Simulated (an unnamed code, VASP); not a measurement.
# Two plane-wave programs on Tl

POSCAR

```
Tl
1.0
   -1.9137783729      1.9137783729      1.9137783729
    1.9137783729     -1.9137783729      1.9137783729
    1.9137783729      1.9137783729     -1.9137783729
Tl
1
Direct
    0.0000000000      0.0000000000      0.0000000000
```

INCAR.step1

```
SYSTEM = Tl
PREC = Accurate
ENCUT = 600
ISMEAR = -1
SIGMA = 0.1
LREAL = .False.
LASPH = .True.
NELM = 80
GGA = PE
ALGO = Normal
EDIFF = 1E-4
LWAVE = .True.
LCHARG = .False.
```

INCAR.step2

```
SYSTEM = Tl
PREC = Accurate
ENCUT = 600
EDIFF = 1E-6
ISMEAR = -1
SIGMA = 0.1
LREAL = .False.
LASPH = .True.
NELM = 80
ALGO = Normal
ISIF = 3
LWAVE = .False.
LCHARG = .False.
METAGGA = R2SCAN
LMIXTAU = .True.
IBRION = 2
NSW = 80
EDIFFG = -0.01
ISTART = 1
```

The input KPOINTS:

```
Automatic mesh
0
Gamma
  12 12 12
  0 0 0
```

Input for the unnamed code:

```yaml
crystal:
  lattice:
    - [-1.9137783729, 1.9137783729, 1.9137783729]
    - [1.9137783729, -1.9137783729, 1.9137783729]
    - [1.9137783729, 1.9137783729, -1.9137783729]
  atoms:
    - { symbol: Tl, position: [0.0, 0.0, 0.0] }
hamiltonian:
  xc: r2scan
  pseudopotentials:
    kind: paw
    paw:
      Tl: "pseudopotentials/Tl.paw"
basis:
  ecutwfc: 500
  fft_grid_basis: typed
kpoints:
  mp_grid: { grid: [12, 12, 12], shift: [0, 0, 0] }
magnetization:
  spin_polarized: false
scf:
  occupations: { method: fermi_dirac, width: 0.1 }
relax:
  max_steps: 60
  f_tol: 0.01
  cell: {}
```

Alike in both runs: task relaxation of cell and atoms; functional r2SCAN; k mesh 12 × 12 × 12; occupations fermi-dirac, width 0.1 eV; no spin polarisation.

|  | VASP | unnamed code |
| --- | --- | --- |
| version | VASP 6.6.1 | unnamed code |
| potentials or method | VASP PAW PBE potentials, release 64 (Tl_d) | plane waves (500 eV) with PAW, scalar-relativistic |
| plane-wave cutoff (eV) | 600 | 500 |
| valence electrons in the cell | 13 | 13 |

VASP gave:

- relaxed volume (Å³/atom): 30.03
- relaxed length of the cell vector where the two differ most in proportion (Å): 3.391

**Question.** Which values does the unnamed code return?

**Answer.** Relaxed volume (Å³/atom): 30.10; relaxed length of the cell vector where the two differ most in proportion (Å): 3.394.

VASP's potentials were made for PBE, not for r2SCAN.

Spin-orbit coupling is off throughout.

Cost of the runs:

- unnamed code: 21 s of wall time on 1 thread of an Intel Xeon Platinum 8259CL (Skylake/Cascade Lake), started by `dft run input.yaml --threads 1 --pin off --max-ram 3584MiB --backend cpu --events-out ev --progress --plain --runs-dir out`.

Each run was timed once on a shared host, so it is rough. The unnamed code's time covers its whole relaxation, of 5 steps. The unnamed code was a development build. These times show the scale of the cost.
